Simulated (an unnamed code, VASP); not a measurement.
Two plane-wave programs on Ge

File INCAR:

```
ALGO = Normal
EDIFF = 1E-6
ENCUT = 520
GGA = PE
ISIF = 2
ISMEAR = 0
LASPH = True
LCHARG = True
LELF = True
LREAL = False
LVHAR = True
LWAVE = False
NBANDS = 21
NELM = 80
PREC = Accurate
SIGMA = 0.15
```

The input KPOINTS:

```
k-points
0
Gamma
  18 18 18
```

The input POSCAR:

```
Ge
1.0
    0.0000000000      2.9669508140      2.7941187278
    2.9669508140      0.0000000000      2.7941187278
    2.9669508140      2.9669508140      0.0000000000
Ge
2
Direct
    0.5000000000      0.5000000000      0.5000000000
    0.7500000000      0.7500000000      0.7500000000
```

Input for the unnamed code:

```yaml
crystal:
  lattice:
    - [0.0, 2.966950814, 2.7941187278]
    - [2.966950814, 0.0, 2.7941187278]
    - [2.966950814, 2.966950814, 0.0]
  atoms:
    - { symbol: Ge, position: [0.5, 0.5, 0.5] }
    - { symbol: Ge, position: [0.75, 0.75, 0.75] }
basis:
  ecutwfc: 420
kpoints:
  mp_grid: { grid: [18, 18, 18] }
hamiltonian:
  xc: pbe
scf:
  occupations: { method: gaussian, width: 0.15 }
output:
  forces: true
  stress: true
  eigenvalues: true
```

Change from the starting cell: strain +0.030 along x and y, -0.030 along z, atoms carried along.

Alike in both runs: task single point; functional PBE; k mesh 18 × 18 × 18; occupations gaussian, width 0.15 eV; no spin polarisation.

|  | VASP | unnamed code |
| --- | --- | --- |
| version | VASP 6.6.1 | unnamed code |
| potentials or method | VASP PAW PBE potentials, release 64 (Ge_d) | scalar-relativistic, plane waves, PAW |
| plane-wave cutoff (eV) | 520 | 420 |
| valence electrons in the cell | 28 | 28 |

The unnamed code gave:

| Item | Value |
| --- | --- |
| gap on the k mesh at the Fermi level (eV) | none |
| pressure (GPa) | -1.6 |
| traceless stress, the component that is largest in VASP (GPa) | 2.33 |

**Question.** Estimate VASP's values.

**Answer.** gap on the k mesh at the Fermi level (eV): none; pressure (GPa): -1.7; traceless stress, the component that is largest in VASP (GPa): 2.33.

A gap of «none» marks a metal or a gap that the smearing closes. The functional is the same, so the differences come from potentials, cutoffs and numerics.

Time and hardware:

|  | unnamed code | VASP |
| --- | --- | --- |
| wall time | 34 s | not given |
| run on | 2 threads | 1 core |
| processor | Intel Xeon at 2.5 GHz (Skylake/Cascade Lake) | Intel Xeon 6975P-C (Granite Rapids) |
| launch command | `dft run input.yaml --threads 2 --pin off --max-ram 5120MiB --backend cpu --events-out ev --progress --plain --runs-dir out` | `mpirun -np 1 vasp_std > vasp.out` |

Each run was timed once on a shared host, so it is rough. A time includes anything else that the run computed. The unnamed code was a development build. These times show the scale of the cost.
